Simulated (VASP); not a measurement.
# GaAs (F-43m) in VASP: relaxation of cell and atoms with LDA

Aim: the relaxation of cell and atoms of GaAs with LDA.

All numbers are computed with VASP 6.6.1; they aren't measurements. Logs are shortened: lines on timing, memory, paths and dates and some standing lists are left out, and cuts for length are marked.

### 1 The cell of the first run

The structure is cubic, space group F-43m (No. 216). Conventional cell: a = 5.603 Å, b = 5.603 Å, c = 5.603 Å, α = 90.00°, β = 90.00°, γ = 90.00°. Ga (site symmetry -43m) has 4 As at 2.43 Å within 3.2 Å. As (site symmetry -43m) has 4 Ga at 2.43 Å within 3.2 Å.

### 2 Relaxation of cell and atoms, LDA

File INCAR:

```
PREC = Accurate ; ENCUT = 500
EDIFF = 1E-7 ; ISMEAR = 0
SIGMA = 0.02 ; LREAL = False
LASPH = True ; NELM = 120
ALGO = Normal ; ISIF = 3
LWAVE = False ; LCHARG = False
GGA = CA ; IBRION = 2
NSW = 100 ; EDIFFG = -0.005
GGA_COMPAT = False ; NELMIN = 4
```

File KPOINTS:

```
regular mesh
0
Gamma
  12 12 12
```

File POSCAR:

```
GaAs
1.0
    0.0000000000      2.8016907857      2.8016907857
    2.8016907857      0.0000000000      2.8016907857
    2.8016907857      2.8016907857      0.0000000000
Ga As
1 1
Direct
    0.0000000000      0.0000000000      0.0000000000
    0.7500000000      0.7500000000      0.7500000000
```

Potentials or basis: VASP PAW LDA potentials, release 64 (Ga_d, As).

The run is started by

```sh
> cat potpaw_LDA.64/Ga_d/POTCAR potpaw_LDA.64/As/POTCAR > POTCAR
> mpirun -np 1 vasp_std > vasp.out
```

OUTCAR:

```text
PREC = Accurate
   ENCUT = 500
   EDIFF = 1E-7
   ISMEAR = 0
   LREAL = False
   LASPH = True
   NELM = 120
   ISIF = 3
   GGA = CA
   IBRION = 2
   NSW = 100
   EDIFFG = -0.005
   NELMIN = 4

 ion  position               nearest neighbor table
   1  0.000  0.000  0.000-   2 2.43   2 2.43   2 2.43   2 2.43
   2  0.750  0.750  0.750-   1 2.43   1 2.43   1 2.43   1 2.43

  LATTYP: Found a face centered cubic cell.
 ALAT       =     5.6033815714

  Lattice vectors:

 A1 = (   0.0000000000,   2.8016907857,   2.8016907857)
 A2 = (   2.8016907857,   0.0000000000,   2.8016907857)
 A3 = (   2.8016907857,   2.8016907857,   0.0000000000)

Analysis of symmetry for initial positions (statically):
=====================================================================
 Subroutine PRICEL returns:
 Original cell was already a primitive cell.

 Routine SETGRP: Setting up the symmetry group for a
 face centered cubic supercell.

 Subroutine GETGRP returns: Found 24 space group operations
 (whereof 24 operations were pure point group operations)
 out of a pool of 48 trial point group operations.

The static configuration has the point symmetry T_d .

Analysis of symmetry for dynamics (positions and initial velocities):
=====================================================================
 Subroutine PRICEL returns:
 Original cell was already a primitive cell.

 Routine SETGRP: Setting up the symmetry group for a
 face centered cubic supercell.

 Subroutine GETGRP returns: Found 24 space group operations
 (whereof 24 operations were pure point group operations)
 out of a pool of 48 trial point group operations.

The dynamic configuration has the point symmetry T_d .

 Subroutine INISYM returns: Found 24 space group operations
 (whereof 24 operations are pure point group operations),
 and found     1 'primitive' translations

----------------------------------------------------------------------------------------

                                     Primitive cell

  volume of cell :      43.9836

  direct lattice vectors                    reciprocal lattice vectors
     0.000000000  2.801690786  2.801690786    -0.178463663  0.178463663  0.178463663
     2.801690786  0.000000000  2.801690786     0.178463663 -0.178463663  0.178463663
     2.801690786  2.801690786  0.000000000     0.178463663  0.178463663 -0.178463663

  length of vectors
     3.962189107  3.962189107  3.962189107     0.309108131  0.309108131  0.309108131

  position of ions in fractional coordinates (direct lattice)
     0.000000000  0.000000000  0.000000000
     0.750000000  0.750000000  0.750000000

  ion indices of the primitive-cell ions
   primitive index   ion index
                 1           1
                 2           2

----------------------------------------------------------------------------------------

 KPOINTS: regular mesh

Automatic generation of k-mesh.
 Grid dimensions read from file:
 generate k-points for:   12   12   12

 Generating k-lattice:

  Cartesian coordinates                     Fractional coordinates (reciprocal lattice)
    -0.014871972  0.014871972  0.014871972     0.083333333  0.000000000  0.000000000
     0.014871972 -0.014871972  0.014871972     0.000000000  0.083333333  0.000000000
     0.014871972  0.014871972 -0.014871972     0.000000000  0.000000000  0.083333333

  Length of vectors
     0.025759011  0.025759011  0.025759011

  Shift w.r.t. Gamma in fractional coordinates (k-lattice)
     0.000000000  0.000000000  0.000000000

 Subroutine IBZKPT returns following result:
 ===========================================

 Found     72 irreducible k-points:

 Following reciprocal coordinates:
            Coordinates               Weight
  0.000000  0.000000  0.000000      1.000000
  0.083333  0.000000  0.000000      8.000000
  0.166667  0.000000  0.000000      8.000000
  0.250000  0.000000  0.000000      8.000000
  0.333333  0.000000  0.000000      8.000000
  0.416667  0.000000  0.000000      8.000000
[... 16 lines left out ...]
  0.500000  0.166667  0.000000     24.000000
 -0.416667  0.166667  0.000000     24.000000
 [... further k-points ...]
   k-points           NKPTS =     72   k-points in BZ     NKDIM =     72   number of bands    NBANDS=     13
   number of dos      NEDOS =    301   number of ions     NIONS =      2
   total plane-waves  NPLWV =  27000
   dimension x,y,z NGX =    30 NGY =   30 NGZ =   30
   dimension x,y,z NGXF=    60 NGYF=   60 NGZF=   60
   ions per type =               1   1
   NGX,Y,Z   is equivalent  to a cutoff of  12.59, 12.59, 12.59 a.u.
   NGXF,Y,Z  is equivalent  to a cutoff of  25.17, 25.17, 25.17 a.u.
 SYSTEM =  unknown system
   PREC   = accura    normal or accurate (medium, high low for compatibility)
   ISTART =      0    job   : 0-new  1-cont  2-samecut
   ICHARG =      2    charge: 1-file 2-atom 10-const
   ISPIN  =      1    spin polarized calculation?
   LNONCOLLINEAR =      F non collinear calculations
   LSORBIT =      F    spin-orbit coupling
   LASPH  =      T    aspherical Exc in radial PAW
   ENCUT  =  500.0 eV  36.75 Ry    6.06 a.u.   7.22  7.22  7.22*2*pi/ulx,y,z
   NELM   =    120;   NELMIN=  4; NELMDL= -5     # of ELM steps
   EDIFF  = 0.1E-06   stopping-criterion for ELM
   LREAL  =      F    real-space projection
   EDIFFG = -.5E-02   stopping-criterion for IOM
   NSW    =    100    number of steps for IOM
   IBRION =      2    ionic relax: 0-MD 1-quasi-New 2-CG
   NFREE  =      1    steps in history (QN), initial steepest desc. (CG)
   ISIF   =      3    stress and relaxation
   ISYM   =      2    0-nonsym 1-usesym 2-fastsym
   POTIM  = 0.5000    time-step for ionic-motion
   TEBEG  =    0.0;   TEEND  =   0.0 temperature during run
   PSTRESS=    0.0 pullay stress
   NELECT =      18.0000    total number of electrons
   NUPDOWN=      -1.0000    fix difference up-down
   EMIN   =  10.00;   EMAX   =-10.00  energy-range for DOS
   EFERMI =   0.00;   METHOD = LEGACY
   ISMEAR =     0;   SIGMA  =   0.02  broadening in eV -4-tet -1-fermi 0-gaus
   EFERMI_NEDOS =   21; number of points for ismear=-14 and -15
   IALGO  =     38    algorithm
   IMIX   =      4    mixing-type and parameters
     AMIX     =   0.40;   BMIX     =  1.00
     AMIX_MAG =   1.60;   BMIX_MAG =  1.00
  volume/ion in A,a.u.               =      21.99       148.41
  Fermi-wavevector in a.u.,A,eV,Ry     =   1.215445  2.296859 20.099990  1.477308
  Thomas-Fermi vector in A             =   2.350832
   LORBIT       =      0    0 simple, 1 ext, 2 COOP (PROOUT), +10 PAW based schemes
   GGA     = CA    functional components
   LHFCALC =     F    Hartree Fock is set to
   AEXX    =    0.0000 exact exchange contribution
   IVDW    =     0    specifies the selected vdW correction
   LEPSILON=     F    determine dielectric tensor
   LRPA    =     F    only Hartree local field effects (RPA)
 conjugate gradient relaxation of ions
 non-spin polarized calculation
 Gauss-broadening in eV      SIGMA  =   0.02
  energy-cutoff  :      500.00
  volume of cell :       43.98
 maximum number of plane-waves:      1139
 NGX is ok and might be reduce to    30

--------------------------------------- Ionic step        1  -------------------------------------------

 number of electron      18.0000013 magnetization

 Free energy of the ion-electron system (eV)
  ---------------------------------------------------
  ext. energy  EPLUGINS =         0.00000000
  ---------------------------------------------------
  free energy    TOTEN  =        -9.64197154 eV

  energy without entropy =       -9.64197154  energy(sigma->0) =       -9.64197154

 E-fermi :   4.1557     XC(G=0): -10.0313

 val. band max:        4.0596005696   @ k =   0.0000   0.0000   0.0000
 cond. band min:       4.5950723784   @ k =   0.0000   0.0000   0.0000
 fundamental gap:      0.5354718089
 Fermi energy:         4.1557479975

 k-point     1 :       0.0000    0.0000    0.0000
  band No.  band energies     occupation
      1     -10.9182      2.00000
      2     -10.9182      2.00000
      3     -10.9182      2.00000
      4     -10.8333      2.00000
      5     -10.8333      2.00000
      6      -8.9001      2.00000
      7       4.0596      2.00000
      8       4.0596      2.00000
      9       4.0596      2.00000
     10       4.5951      0.00000
     11       7.7405      0.00000
     12       7.7405      0.00000
     13       7.7405      0.00000

 k-point     2 :       0.0833    0.0000    0.0000
  band No.  band energies     occupation
      1     -10.9250      2.00000
      2     -10.9164      2.00000
      3     -10.9164      2.00000
      4     -10.8334      2.00000
      5     -10.8334      2.00000
      6      -8.8152      2.00000
      7       2.8207      2.00000
      8       3.9398      2.00000
      9       3.9398      2.00000
     10       5.4360      0.00000
     11       7.8992      0.00000
[... 412 lines left out ...]
 POSITION                                       TOTAL-FORCE (eV/Angst)
 -----------------------------------------------------------------------------------
      0.00000      0.00000      0.00000         0.000000      0.000000      0.000000
      4.21130      4.21130      4.21130        -0.000000     -0.000000     -0.000000
 -----------------------------------------------------------------------------------
    total drift:                                0.000001      0.000001      0.000000

  FREE ENERGIE OF THE ION-ELECTRON SYSTEM (eV)
  ---------------------------------------------------
  free  energy   TOTEN  =        -9.6421024294 eV

  energy  without entropy=       -9.6421024294  energy(sigma->0) =       -9.64210243

--------------------------------------- Ionic step        3  -------------------------------------------

 number of electron      18.0000011 magnetization

 Free energy of the ion-electron system (eV)
  ---------------------------------------------------
  ext. energy  EPLUGINS =         0.00000000
  ---------------------------------------------------
  free energy    TOTEN  =        -9.64214835 eV

  energy without entropy =       -9.64214835  energy(sigma->0) =       -9.64214835

 E-fermi :   4.1051     XC(G=0): -10.0130

 val. band max:        4.0191197160   @ k =   0.0000   0.0000   0.0000
 cond. band min:       4.5231415936   @ k =   0.0000   0.0000   0.0000
 fundamental gap:      0.5040218775
 Fermi energy:         4.1051290987

 k-point     1 :       0.0000    0.0000    0.0000
  band No.  band energies     occupation
      1     -10.9505      2.00000
      2     -10.9505      2.00000
      3     -10.9505      2.00000
      4     -10.8667      2.00000
      5     -10.8667      2.00000
      6      -8.9101      2.00000
      7       4.0191      2.00000
      8       4.0191      2.00000
      9       4.0191      2.00000
     10       4.5231      0.00000
     11       7.6991      0.00000
     12       7.6991      0.00000
     13       7.6991      0.00000

 k-point     2 :       0.0833    0.0000    0.0000
  band No.  band energies     occupation
      1     -10.9572      2.00000
      2     -10.9487      2.00000
      3     -10.9487      2.00000
      4     -10.8668      2.00000
      5     -10.8668      2.00000
      6      -8.8256      2.00000
      7       2.7752      2.00000
      8       3.9002      2.00000
      9       3.9002      2.00000
     10       5.3730      0.00000
     11       7.8548      0.00000
[... 376 lines left out ...]
 POSITION                                       TOTAL-FORCE (eV/Angst)
 -----------------------------------------------------------------------------------
      0.00000      0.00000      0.00000        -0.000000     -0.000000     -0.000000
      4.20832      4.20832      4.20832         0.000000      0.000000      0.000000
 -----------------------------------------------------------------------------------
    total drift:                                0.000001      0.000001      0.000000

  FREE ENERGIE OF THE ION-ELECTRON SYSTEM (eV)
  ---------------------------------------------------
  free  energy   TOTEN  =        -9.6421483516 eV

  energy  without entropy=       -9.6421483516  energy(sigma->0) =       -9.64214835

 reached required accuracy - stopping structural energy minimisation
```

It took 52 s on 1 thread of Intel Xeon 8481C, shared host; peak memory 0.18 GiB.

Results:

```yaml
Free_energy: -9.6421 eV
Relaxed_volume: 22.08 Å³/atom
Relaxed_cell: a = 3.968 Å, b = 3.968 Å, c = 3.968 Å, α = 60.00°, β = 60.00°, γ = 60.00°
Space_group_after_relaxing_to_0.1_Å: F-43m (No. 216)
Energy_gained_by_relaxing: 0.1 meV/atom
Ionic_steps: 3
Pressure_after_relaxing: 0.0 GPa
Band_gap_on_the_k_mesh: 0.50 eV
```

The path:
| step | energy change (eV) | largest force (eV/Å) | pressure (GPa) | volume (Å³) |
| --- | --- | --- | --- | --- |
| 1 | 0.0000 | 0.0000 | 0.31 | 43.98 |
| 2 | -0.0001 | 0.0000 | -0.15 | 44.26 |
| 3 | -0.0002 | 0.0000 | 0.02 | 44.17 |

Final structure:
```
Ga As
1.0
     0.00000    2.80554    2.80554
     2.80554    0.00000    2.80554
     2.80554    2.80554    0.00000
Ga As
1 1
Direct
  0.00000 0.00000 0.00000
  0.75000 0.75000 0.75000
```

Levels at points of the mesh, in eV from the valence-band top:
```tsv
k point	band 7	band 8	band 9	band 10	band 11	band 12
(0.00, 0.00, 0.00)	0.00	0.00	0.00	0.50	3.68	3.68
(0.50, 0.00, 0.00)	-6.82	-1.18	-1.18	0.93	4.59	4.59
(0.50, 0.50, 0.00)	-6.98	-2.77	-2.77	1.30	1.54	10.22
```

Caveat: semilocal functionals underestimate gaps, and a narrow one can read as zero.
